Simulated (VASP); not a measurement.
# GdAgO2 (R-3m) in VASP: a series of runs, part 2 of 2

VASP 6.6.1.

## 3. Single point, PBE+U, collinear spin, ferromagnetic start

INCAR reads:

```
PREC = Accurate
ENCUT = 520
EDIFF = 1E-7
ISMEAR = 0
SIGMA = 0.05
LREAL = F
LASPH = T
NELM = 150
ALGO = Normal
ISIF = 2
LWAVE = F
LCHARG = F
ISPIN = 2
MAGMOM = 0 7 0 0
LORBIT = 11
LMAXMIX = 6
LDAU = T
LDAUTYPE = 2
LDAUL = -1 3 -1
LDAUU = 0 3 0
LDAUJ = 0 0 0
LDAUPRINT = 1
GGA = PE
NBANDS = 32
```

KPOINTS reads:

```
Automatic mesh
0
Gamma
  7 7 7
```

POSCAR reads:

```
GdAgO2
1.0
    1.6984692100      0.9806116600      6.1660913600
   -1.6984692100      0.9806116600      6.1660913600
    0.0000000000     -1.9612233100      6.1660913600
Ag Gd O
1 1 2
Direct
    0.5000000000      0.5000000000      0.5000000000
    0.0000000000      0.0000000000      0.0000000000
    0.2667000000      0.2667000000      0.2667000000
    0.7333000000      0.7333000000      0.7333000000
```

Potentials or basis: VASP PAW PBE potentials, release 64 (Ag, Gd, O).

The run is started by

```bash
$ cat potpaw_PBE.64/Ag/POTCAR potpaw_PBE.64/Gd/POTCAR potpaw_PBE.64/O/POTCAR > POTCAR
$ mpirun -np 1 vasp_std > vasp.out
```

OUTCAR:

```text
PREC = Accurate
   ENCUT = 520
   EDIFF = 1E-7
   ISMEAR = 0
   LREAL = F
   LASPH = T
   NELM = 150
   ISIF = 2
   ISPIN = 2
   LORBIT = 11
   GGA = PE

 ion  position               nearest neighbor table
   1  0.500  0.500  0.500-   3 2.70   3 2.70   4 2.70   4 2.70   3 2.70   4 2.70
   2  0.000  0.000  0.000-   4 2.32   4 2.32   3 2.32   3 2.32   4 2.32   3 2.32
   3  0.267  0.267  0.267-   2 2.32   2 2.32   2 2.32   1 2.70   1 2.70   1 2.70
   4  0.733  0.733  0.733-   2 2.32   2 2.32   2 2.32   1 2.70   1 2.70   1 2.70

  LATTYP: Found a trigonal (rhomboedric) cell.
 ALAT       =     6.4704775361
 COS(alpha) =     0.8621925535

  Lattice vectors:

 A1 = (   1.6984692100,   0.9806116600,   6.1660913600)
 A2 = (  -1.6984692100,   0.9806116600,   6.1660913600)
 A3 = (   0.0000000000,  -1.9612233100,   6.1660913600)

Analysis of symmetry for initial positions (statically):
=====================================================================
 Subroutine PRICEL returns:
 Original cell was already a primitive cell.

 Routine SETGRP: Setting up the symmetry group for a
 trigonal (rhombohedral) supercell.

 Subroutine GETGRP returns: Found 12 space group operations
 (whereof 12 operations were pure point group operations)
 out of a pool of 12 trial point group operations.

The static configuration has the point symmetry D_3d.

Analysis of symmetry for dynamics (positions and initial velocities):
=====================================================================
 Subroutine PRICEL returns:
 Original cell was already a primitive cell.

 Routine SETGRP: Setting up the symmetry group for a
 trigonal (rhombohedral) supercell.

[... 204 lines left out ...]

 number of electron      41.0000005 magnetization       7.0000004

 Free energy of the ion-electron system (eV)
  ---------------------------------------------------
  ext. energy  EPLUGINS =         0.00000000
  ---------------------------------------------------
  free energy    TOTEN  =       -32.10771512 eV

  energy without entropy =      -32.10771512  energy(sigma->0) =      -32.10771512

 E-fermi :   3.2415     XC(G=0): -10.9943

 val. band max:        2.9611770541   @ k =   0.2857   0.2857  -0.0000
 cond. band min:       3.8809329876   @ k =   0.0000   0.0000   0.0000
 fundamental gap:      0.9197559335
 Fermi energy:         3.2415245592

 spin component 1

 k-point     1 :       0.0000    0.0000    0.0000
  band No.  band energies     occupation
      1     -39.8324      1.00000
      2     -17.9030      1.00000
      3     -16.8382      1.00000
      4     -16.8382      1.00000
      5     -13.5673      1.00000
      6     -12.1837      1.00000
[... 1673 lines left out ...]
     31      13.5615      0.00000
     32      14.1100      0.00000

 [... further k-points ...]

------------------------ aborting loop because EDIFF is reached ----------------------------------------

  FORCE on cell =-STRESS in cart. coord.  units (eV):
  Direction    XX          YY          ZZ          XY          YZ          ZX
  --------------------------------------------------------------------------------------
  -------------------------------------------------------------------------------------
  Total        2.4984859      2.4984859     -2.8630118      0.0000000     -0.0000000      0.0000000
  in kB       64.9638183     64.9638185    -74.4419588      0.0000000     -0.0000000      0.0000000
  external PRESSURE =      18.4952260 kB  Pullay stress =       0.0000000 kB

 VOLUME and BASIS-vectors are now :
 -----------------------------------------------------------------------------
  energy-cutoff  :      520.00
  volume of cell :       61.62
      direct lattice vectors                 reciprocal lattice vectors
     1.698469210  0.980611660  6.166091360     0.294382728  0.169961947  0.054059097
    -1.698469210  0.980611660  6.166091360    -0.294382728  0.169961947  0.054059097
     0.000000000 -1.961223310  6.166091360     0.000000000 -0.339923895  0.054059098

 POSITION                                       TOTAL-FORCE (eV/Angst)
 -----------------------------------------------------------------------------------
      0.00000      0.00000      9.24914         0.000000     -0.000000      0.000000
      0.00000      0.00000      0.00000         0.000000     -0.000000      0.000000
      0.00000      0.00000      4.93349         0.000000      0.000000      0.199970
      0.00000      0.00000     13.56478         0.000000     -0.000000     -0.199970
 -----------------------------------------------------------------------------------
    total drift:                                0.000000      0.000000     -0.000000

  FREE ENERGIE OF THE ION-ELECTRON SYSTEM (eV)
  ---------------------------------------------------
  free  energy   TOTEN  =       -32.1077151220 eV

  energy  without entropy=      -32.1077151220  energy(sigma->0) =      -32.10771512

 total charge

# of ion       s       p       d       f       tot
--------------------------------------------------
    1        0.176   0.115   9.354   0.000   9.645
    2        2.035   5.682   0.500   7.027  15.244
    3        1.566   3.405   0.000   0.000   4.971
    4        1.566   3.405   0.000   0.000   4.971
--------------------------------------------------
tot          5.344  12.606   9.854   7.027  34.831

 magnetization (x)

# of ion       s       p       d       f       tot
--------------------------------------------------
    1        0.001  -0.000   0.002   0.000   0.003
    2       -0.006  -0.084   0.041   6.857   6.808
    3       -0.001  -0.014   0.000   0.000  -0.015
    4       -0.001  -0.014   0.000   0.000  -0.015
--------------------------------------------------
tot         -0.007  -0.113   0.043   6.857   6.780
```

It took 22 min on 1 thread of Oxide Virtual Turin-like, shared host; peak memory 0.5 GiB.

Results:

```
Free energy                                           : -32.1077 eV
Pressure                                              : 1.8 GPa
Largest force                                         : 0.200 eV/Å
Band gap on the k mesh                                : 0.92 eV (least direct gap 1.43 eV)
Net moment                                            : 7.00 μB per cell
Site moments                                          : Ag +0.00; Gd +6.81; O -0.01 μB
Valence electrons inside the program's atomic spheres : Ag 9.64; Gd 15.24; O 4.97
```

Forces in eV/Å, atoms in the order of the input:
```
Ag   0.000  0.000  0.000
Gd   0.000  0.000  0.000
O    0.000  0.000  0.200
O    0.000  0.000 -0.200
```

Stress tensor (GPa, compression positive):
```
 6.50  0.00  0.00
 0.00  6.50  0.00
 0.00  0.00 -7.44
```

Eigenvalues of the final occupation matrices:
```
    site  spin  trace                         eigenvalues
site 2 f     1   6.95  0.99 0.99 0.99 0.99 0.99 0.99 1.00
site 2 f     2   0.09  0.00 0.01 0.01 0.01 0.02 0.02 0.03
```

Caveat: the stress differs along the axes, from -7 to 6 GPa; spin-orbit coupling is left out, which moves the levels of the heavy elements; a cell with one magnetic atom can't hold antiferromagnetic order, which such compounds often take. The state reached can hang on the start; a lower one may exist.

## 4. Single point, PBE+U, collinear spin, ferromagnetic start

INCAR reads:

```
ALGO = Normal
EDIFF = 1E-6
ENCUT = 520
GGA = PE
ISIF = 2
ISMEAR = 0
ISPIN = 2
LASPH = T
LCHARG = T
LDAU = T
LDAUJ = 0 0 0
LDAUL = -1 3 -1
LDAUPRINT = 1
LDAUTYPE = 2
LDAUU = 0 3 0
LELF = T
LMAXMIX = 6
LORBIT = 11
LREAL = F
LVHAR = T
LWAVE = F
MAGMOM = -0.01 3.26 -0.02 -0.02
NBANDS = 32
NELM = 150
PREC = Accurate
SIGMA = 0.05
```

KPOINTS reads:

```
k-points
0
Gamma
  7 7 7
```

POSCAR is that of step 3.

The run is started by

```bash
$ cat potpaw_PBE.64/Ag/POTCAR potpaw_PBE.64/Gd/POTCAR potpaw_PBE.64/O/POTCAR > POTCAR
$ mpirun -np 1 vasp_std > vasp.out
```

Run time: 27 min. Hardware: 1 thread of Oxide Virtual Turin-like, shared host; peak memory 0.48 GiB.

It converged, with:

* Free energy: -32.1077 eV
* Pressure: 1.9 GPa
* Largest force: 0.200 eV/Å
* Band gap on the k mesh: 0.92 eV (least direct gap 1.43 eV)
* Net moment: 7.00 μB per cell
* Site moments: Ag +0.00; Gd +6.81; O -0.01 μB
* Valence electrons inside the program's atomic spheres: Ag 9.64; Gd 15.24; O 4.97

Forces on the atoms (eV/Å):
```
Ag   0.000  0.000  0.000
Gd   0.000  0.000  0.000
O    0.000  0.000  0.200
O    0.000  0.000 -0.200
```

Stress tensor (GPa, compression positive):
```
 6.54  0.00  0.00
 0.00  6.54  0.00
 0.00  0.00 -7.39
```

Levels at points of the mesh, in eV from the valence-band top:
Spin up:
```csv
k point,band 20,band 21,band 22,band 23,band 24,band 25,band 26,band 27,band 28,band 29
"(0.00, 0.00, 0.00)",-1.32,-1.32,-1.07,-0.51,-0.51,0.92,5.44,5.44,5.76,6.64
```
Spin down:
```
           k point  band 14  band 15  band 16  band 17  band 18  band 19  band 20  band 21
(0.00, 0.00, 0.00)    -1.27    -1.27    -1.04    -1.04     1.06     4.29     4.65     4.65
```

Eigenvalues of the final occupation matrices:
| site | spin | trace | eigenvalues |
| --- | --- | --- | --- |
| site 2 f | 1 | 6.95 | 0.99 0.99 0.99 0.99 0.99 0.99 1.00 |
| site 2 f | 2 | 0.09 | 0.00 0.01 0.01 0.01 0.02 0.02 0.03 |

Caveat: the stress differs along the axes, from -7 to 7 GPa; spin-orbit coupling is left out, which moves the levels of the heavy elements; a cell with one magnetic atom can't hold antiferromagnetic order, which such compounds often take.
